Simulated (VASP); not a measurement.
# CsV3Ag (Pm-3m) in VASP: notebook

The runs below take CsV3Ag through single point, relaxation of cell and atoms, with PBE.

Program: VASP 6.6.1. These are calculated values, not measurements. Logs are shortened: lines on timing, memory, paths and dates and some standing lists are left out, and cuts for length are marked.

## Step 1: The cell of the first run

The structure is cubic, space group Pm-3m (No. 221). The conventional cell has a = 5.265 Å, b = 5.265 Å, c = 5.265 Å, α = 90.00°, β = 90.00°, γ = 90.00°. Within 4.9 Å of Cs (site symmetry m-3m) lie 12 V at 3.72 Å and 8 Ag at 4.56 Å. Within 3.5 Å of V (site symmetry 4/mmm) lie 2 Ag at 2.63 Å. Within 3.5 Å of Ag (site symmetry m-3m) lie 6 V at 2.63 Å.

## Step 2: Single point, PBE, collinear spin, ferromagnetic start

File INCAR:

```
PREC = Accurate
ENCUT = 520
EDIFF = 1E-6
ISMEAR = 0
SIGMA = 0.1
LREAL = False
LASPH = True
NELM = 150
ALGO = Normal
ISIF = 2
LWAVE = False
LCHARG = False
ISPIN = 2
MAGMOM = 0.2 2.04 2.04 2.04 0.11
LORBIT = 11
LMAXMIX = 4
GGA = PE
NBANDS = 42
```

File KPOINTS:

```
Automatic mesh
0
Gamma
  4 4 4
```

File POSCAR:

```
CsV3Ag
1.0
    5.2646603236      0.0000000000      0.0000000000
    0.0000000000      5.2646603236      0.0000000000
    0.0000000000      0.0000000000      5.2646603236
Cs V Ag
1 3 1
Direct
    0.0000000000      0.0000000000      0.0000000000
    0.0000000000      0.5000000000      0.5000000000
    0.5000000000      0.0000000000      0.5000000000
    0.5000000000      0.5000000000      0.0000000000
    0.5000000000      0.5000000000      0.5000000000
```

Potentials or basis: VASP PAW PBE potentials, release 64 (Cs_sv, V_sv, Ag).

Launch:

```sh
$ cat potpaw_PBE.64/Cs_sv/POTCAR potpaw_PBE.64/V_sv/POTCAR potpaw_PBE.64/Ag/POTCAR > POTCAR
$ mpirun -np 1 vasp_std > vasp.out
```

OUTCAR:

```text
PREC = Accurate
   ENCUT = 520
   EDIFF = 1E-6
   ISMEAR = 0
   LREAL = False
   LASPH = True
   NELM = 150
   ISIF = 2
   ISPIN = 2
   LORBIT = 11
   GGA = PE

 ion  position               nearest neighbor table
   1  0.000  0.000  0.000-
   2  0.000  0.500  0.500-   5 2.63   5 2.63
   3  0.500  0.000  0.500-   5 2.63   5 2.63
   4  0.500  0.500  0.000-   5 2.63   5 2.63
   5  0.500  0.500  0.500-   2 2.63   3 2.63   4 2.63   4 2.63   3 2.63   2 2.63

  LATTYP: Found a simple cubic cell.
 ALAT       =     5.2646603236

  Lattice vectors:

 A1 = (   5.2646603236,   0.0000000000,   0.0000000000)
 A2 = (   0.0000000000,   5.2646603236,   0.0000000000)
 A3 = (   0.0000000000,   0.0000000000,   5.2646603236)

Analysis of symmetry for initial positions (statically):
=====================================================================
 Subroutine PRICEL returns:
 Original cell was already a primitive cell.

 Routine SETGRP: Setting up the symmetry group for a
 simple cubic supercell.

 Subroutine GETGRP returns: Found 48 space group operations
 (whereof 48 operations were pure point group operations)
 out of a pool of 48 trial point group operations.

The static configuration has the point symmetry O_h .

Analysis of symmetry for dynamics (positions and initial velocities):
=====================================================================
 Subroutine PRICEL returns:
 Original cell was already a primitive cell.

 Routine SETGRP: Setting up the symmetry group for a
 simple cubic supercell.

 Subroutine GETGRP returns: Found 48 space group operations
 (whereof 48 operations were pure point group operations)
 out of a pool of 48 trial point group operations.

The dynamic configuration has the point symmetry O_h .

Analysis of structural, dynamic, and magnetic symmetry:
=====================================================================
 Subroutine PRICEL returns:
 Original cell was already a primitive cell.

 Routine SETGRP: Setting up the symmetry group for a
 simple cubic supercell.

 Subroutine GETGRP returns: Found 48 space group operations
 (whereof 48 operations were pure point group operations)
 out of a pool of 48 trial point group operations.

The overall configuration has the point symmetry O_h .

 Subroutine INISYM returns: Found 48 space group operations
 (whereof 48 operations are pure point group operations),
 and found     1 'primitive' translations

----------------------------------------------------------------------------------------

                                     Primitive cell

  volume of cell :     145.9187

  direct lattice vectors                    reciprocal lattice vectors
     5.264660324  0.000000000  0.000000000     0.189945778  0.000000000  0.000000000
     0.000000000  5.264660324  0.000000000     0.000000000  0.189945778  0.000000000
     0.000000000  0.000000000  5.264660324     0.000000000  0.000000000  0.189945778

  length of vectors
     5.264660324  5.264660324  5.264660324     0.189945778  0.189945778  0.189945778

  position of ions in fractional coordinates (direct lattice)
     0.000000000  0.000000000  0.000000000
     0.000000000  0.500000000  0.500000000
     0.500000000  0.000000000  0.500000000
     0.500000000  0.500000000  0.000000000
     0.500000000  0.500000000  0.500000000

  ion indices of the primitive-cell ions
   primitive index   ion index
                 1           1
                 2           2
                 3           3
                 4           4
                 5           5

----------------------------------------------------------------------------------------

 KPOINTS: Automatic mesh

Automatic generation of k-mesh.
 Grid dimensions read from file:
 generate k-points for:    4    4    4

 Generating k-lattice:

  Cartesian coordinates                     Fractional coordinates (reciprocal lattice)
     0.047486444  0.000000000  0.000000000     0.250000000  0.000000000  0.000000000
     0.000000000  0.047486444  0.000000000     0.000000000  0.250000000  0.000000000
     0.000000000  0.000000000  0.047486444     0.000000000  0.000000000  0.250000000

  Length of vectors
     0.047486444  0.047486444  0.047486444

  Shift w.r.t. Gamma in fractional coordinates (k-lattice)
     0.000000000  0.000000000  0.000000000

 Subroutine IBZKPT returns following result:
 ===========================================

 Found     10 irreducible k-points:

 Following reciprocal coordinates:
            Coordinates               Weight
  0.000000  0.000000  0.000000      1.000000
  0.250000  0.000000  0.000000      6.000000
  0.500000  0.000000  0.000000      3.000000
  0.250000  0.250000  0.000000     12.000000
  0.500000  0.250000  0.000000     12.000000
  0.500000  0.500000  0.000000      3.000000
  0.250000  0.250000  0.250000      8.000000
  0.500000  0.250000  0.250000     12.000000
  0.500000  0.500000  0.250000      6.000000
  0.500000  0.500000  0.500000      1.000000
   k-points           NKPTS =     10   k-points in BZ     NKDIM =     10   number of bands    NBANDS=     42
   number of dos      NEDOS =    301   number of ions     NIONS =      5
   total plane-waves  NPLWV =  64000
   dimension x,y,z NGX =    40 NGY =   40 NGZ =   40
   dimension x,y,z NGXF=    80 NGYF=   80 NGZF=   80
   ions per type =               1   3   1
   NGX,Y,Z   is equivalent  to a cutoff of  12.63, 12.63, 12.63 a.u.
   NGXF,Y,Z  is equivalent  to a cutoff of  25.26, 25.26, 25.26 a.u.
 SYSTEM =  unknown system
   PREC   = accura    normal or accurate (medium, high low for compatibility)
   ISTART =      0    job   : 0-new  1-cont  2-samecut
   ICHARG =      2    charge: 1-file 2-atom 10-const
   ISPIN  =      2    spin polarized calculation?
   LNONCOLLINEAR =      F non collinear calculations
   LSORBIT =      F    spin-orbit coupling
   LASPH  =      T    aspherical Exc in radial PAW
   ENCUT  =  520.0 eV  38.22 Ry    6.18 a.u.   9.79  9.79  9.79*2*pi/ulx,y,z
   NELM   =    150;   NELMIN=  2; NELMDL= -5     # of ELM steps
   EDIFF  = 0.1E-05   stopping-criterion for ELM
   LREAL  =      F    real-space projection
   EDIFFG = 0.1E-04   stopping-criterion for IOM
   NSW    =      0    number of steps for IOM
   IBRION =     -1    ionic relax: 0-MD 1-quasi-New 2-CG
   NFREE  =      0    steps in history (QN), initial steepest desc. (CG)
   ISIF   =      2    stress and relaxation
   ISYM   =      2    0-nonsym 1-usesym 2-fastsym
   POTIM  = 0.5000    time-step for ionic-motion
   TEBEG  =    0.0;   TEEND  =   0.0 temperature during run
   PSTRESS=    0.0 pullay stress
   NELECT =      59.0000    total number of electrons
   NUPDOWN=      -1.0000    fix difference up-down
   EMIN   =  10.00;   EMAX   =-10.00  energy-range for DOS
   EFERMI =   0.00;   METHOD = LEGACY
   ISMEAR =     0;   SIGMA  =   0.10  broadening in eV -4-tet -1-fermi 0-gaus
   EFERMI_NEDOS =   21; number of points for ismear=-14 and -15
   IALGO  =     38    algorithm
   IMIX   =      4    mixing-type and parameters
     AMIX     =   0.40;   BMIX     =  1.00
     AMIX_MAG =   1.60;   BMIX_MAG =  1.00
  volume/ion in A,a.u.               =      29.18       196.94
  Fermi-wavevector in a.u.,A,eV,Ry     =   1.210566  2.287638 19.938931  1.465470
  Thomas-Fermi vector in A             =   2.346109
   LORBIT       =     11    0 simple, 1 ext, 2 COOP (PROOUT), +10 PAW based schemes
   GGA     = PE    functional components
   LHFCALC =     F    Hartree Fock is set to
   AEXX    =    0.0000 exact exchange contribution
   IVDW    =     0    specifies the selected vdW correction
   LEPSILON=     F    determine dielectric tensor
   LRPA    =     F    only Hartree local field effects (RPA)
 spin polarized calculation
 Gauss-broadening in eV      SIGMA  =   0.10
  energy-cutoff  :      520.00
  volume of cell :      145.92
 maximum number of plane-waves:      3952
 NGX is ok and might be reduce to    40

 number of electron      59.0000051 magnetization       9.6355355

 number of electron      59.0000050 magnetization      10.4746361

 Free energy of the ion-electron system (eV)
  ---------------------------------------------------
  ext. energy  EPLUGINS =         0.00000000
  ---------------------------------------------------
  free energy    TOTEN  =       -22.38965099 eV

  energy without entropy =      -22.33370765  energy(sigma->0) =      -22.36167932

 E-fermi :   3.9201     XC(G=0):  -9.2295

 val. band max:        3.9182551452   @ k =   0.5000   0.0000   0.0000
 cond. band min:       3.9324392443   @ k =   0.2500   0.2500   0.0000
 fundamental gap:      0.0141840991
 Fermi energy:         3.9200724102

 spin component 1

 k-point     1 :       0.0000    0.0000    0.0000
  band No.  band energies     occupation
      1     -60.9782      1.00000
      2     -60.9762      1.00000
      3     -60.9762      1.00000
      4     -34.8795      1.00000
      5     -34.8794      1.00000
      6     -34.8794      1.00000
[... 33 lines left out ...]
     40       4.6282      0.00000
     41       6.4429      0.00000

 k-point     2 :       0.2500    0.0000    0.0000
  band No.  band energies     occupation
      1     -60.9779      1.00000
      2     -60.9764      1.00000
      3     -60.9762      1.00000
      4     -34.8800      1.00000
      5     -34.8788      1.00000
      6     -34.8788      1.00000
[... 341 lines left out ...]
     40       4.7128      0.00000
     41       5.6202      0.00000

 k-point    10 :       0.5000    0.5000    0.5000
  band No.  band energies     occupation
      1     -60.9767      1.00000
      2     -60.9767      1.00000
      3     -60.9767      1.00000
      4     -34.8945      1.00000
      5     -34.8736      1.00000
      6     -34.8736      1.00000
[... 33 lines left out ...]
     40       4.9571      0.00000
     41       5.4205      0.00000
 Fermi energy:         3.9200724102

 spin component 2

 k-point     1 :       0.0000    0.0000    0.0000
  band No.  band energies     occupation
      1     -58.2706      1.00000
      2     -58.2684      1.00000
      3     -58.2684      1.00000
      4     -32.3977      1.00000
      5     -32.3977      1.00000
      6     -32.3977      1.00000
[... 33 lines left out ...]
     40       6.8792      0.00000
     41       8.2424      0.00000

 k-point     2 :       0.2500    0.0000    0.0000
  band No.  band energies     occupation
      1     -58.2703      1.00000
      2     -58.2686      1.00000
      3     -58.2684      1.00000
      4     -32.3997      1.00000
      5     -32.3976      1.00000
      6     -32.3976      1.00000
[... 341 lines left out ...]
     40       6.8501      0.00000
     41       7.3895      0.00000

 k-point    10 :       0.5000    0.5000    0.5000
  band No.  band energies     occupation
      1     -58.2690      1.00000
      2     -58.2690      1.00000
      3     -58.2690      1.00000
      4     -32.4182      1.00000
      5     -32.3935      1.00000
      6     -32.3935      1.00000
[... 33 lines left out ...]
     40       6.6687      0.00000
     41       6.9873      0.00000
 [bands above 41 left out]

------------------------ aborting loop because EDIFF is reached ----------------------------------------

  FORCE on cell =-STRESS in cart. coord.  units (eV):
  Direction    XX          YY          ZZ          XY          YZ          ZX
  --------------------------------------------------------------------------------------
  -------------------------------------------------------------------------------------
  Total        0.0540321      0.0540321      0.0540321      0.0000000     -0.0000000      0.0000000
  in kB        0.5932690      0.5932690      0.5932690      0.0000000     -0.0000000      0.0000000
  external PRESSURE =       0.5932690 kB  Pullay stress =       0.0000000 kB

 VOLUME and BASIS-vectors are now :
 -----------------------------------------------------------------------------
  energy-cutoff  :      520.00
  volume of cell :      145.92
      direct lattice vectors                 reciprocal lattice vectors
     5.264660324  0.000000000  0.000000000     0.189945778  0.000000000  0.000000000
     0.000000000  5.264660324  0.000000000     0.000000000  0.189945778  0.000000000
     0.000000000  0.000000000  5.264660324     0.000000000  0.000000000  0.189945778

 POSITION                                       TOTAL-FORCE (eV/Angst)
 -----------------------------------------------------------------------------------
      0.00000      0.00000      0.00000         0.000000      0.000000      0.000000
      0.00000      2.63233      2.63233         0.000000      0.000000      0.000000
      2.63233      0.00000      2.63233         0.000000      0.000000      0.000000
      2.63233      2.63233      0.00000         0.000000      0.000000      0.000000
      2.63233      2.63233      2.63233         0.000000      0.000000      0.000000
 -----------------------------------------------------------------------------------
    total drift:                               -0.000000      0.000000     -0.000000

  FREE ENERGIE OF THE ION-ELECTRON SYSTEM (eV)
  ---------------------------------------------------
  free  energy   TOTEN  =       -22.3896509880 eV

  energy  without entropy=      -22.3337076548  energy(sigma->0) =      -22.36167932

 total charge

# of ion       s       p       d       tot
------------------------------------------
    1        1.850   4.642   0.084   6.577
    2        2.244   6.045   3.009  11.298
    3        2.244   6.045   3.009  11.298
    4        2.244   6.045   3.009  11.298
    5        0.620   0.447   9.015  10.082
--------------------------------------------------
tot          9.202  23.225  18.127  50.553

 magnetization (x)

# of ion       s       p       d       tot
------------------------------------------
    1        0.008   0.042   0.040   0.090
    2        0.030   0.021   2.708   2.759
    3        0.030   0.021   2.708   2.759
    4        0.030   0.021   2.708   2.759
    5       -0.026   0.044   0.085   0.103
--------------------------------------------------
tot          0.072   0.149   8.247   8.469
```

It took 66 s on 1 thread of Intel Xeon 6975P-C (Granite Rapids), shared host; peak memory 0.33 GiB.

Results:

* Free energy: -22.3897 eV
* Pressure: 0.1 GPa
* Net moment: 10.47 μB per cell
* Site moments: Cs +0.09; V +2.76; Ag +0.10 μB
* Valence electrons inside the program's atomic spheres: Cs 6.58; V 11.30; Ag 10.08

Levels at points of the mesh, in eV from the Fermi level:
Spin up:
| k point | band 30 | band 31 | band 32 | band 33 | band 34 | band 35 | band 36 | band 37 | band 38 | band 39 |
| --- | --- | --- | --- | --- | --- | --- | --- | --- | --- | --- |
| (0.00, 0.00, 0.00) | -0.17 | -0.17 | 0.33 | 0.36 | 0.36 | 0.45 | 0.45 | 0.45 | 0.71 | 0.71 |
| (0.50, 0.00, 0.00) | -0.43 | -0.43 | -0.30 | -0.30 | -0.21 | 0.00 | 0.00 | 0.37 | 0.46 | 1.49 |
| (0.50, 0.50, 0.00) | -0.54 | -0.52 | -0.52 | -0.24 | -0.20 | -0.17 | -0.17 | -0.01 | 0.07 | 0.72 |
| (0.50, 0.50, 0.50) | -0.54 | -0.54 | -0.54 | -0.31 | -0.31 | 0.35 | 0.35 | 0.35 | 1.04 | 1.04 |
Spin down:
| k point | band 22 | band 23 | band 24 | band 25 | band 26 | band 27 |
| --- | --- | --- | --- | --- | --- | --- |
| (0.00, 0.00, 0.00) | -4.69 | -0.10 | 0.17 | 0.17 | 1.22 | 1.22 |
| (0.50, 0.00, 0.00) | -3.65 | -1.79 | 0.29 | 0.29 | 0.82 | 1.01 |
| (0.50, 0.50, 0.00) | -3.26 | -0.95 | -0.95 | 0.20 | 0.76 | 1.53 |
| (0.50, 0.50, 0.50) | -2.41 | -1.48 | -1.48 | -1.48 | 1.19 | 1.66 |

Caveat: spin-orbit coupling is left out, which moves the levels of the heavy elements.

(Part 1 of 2 ends here.)
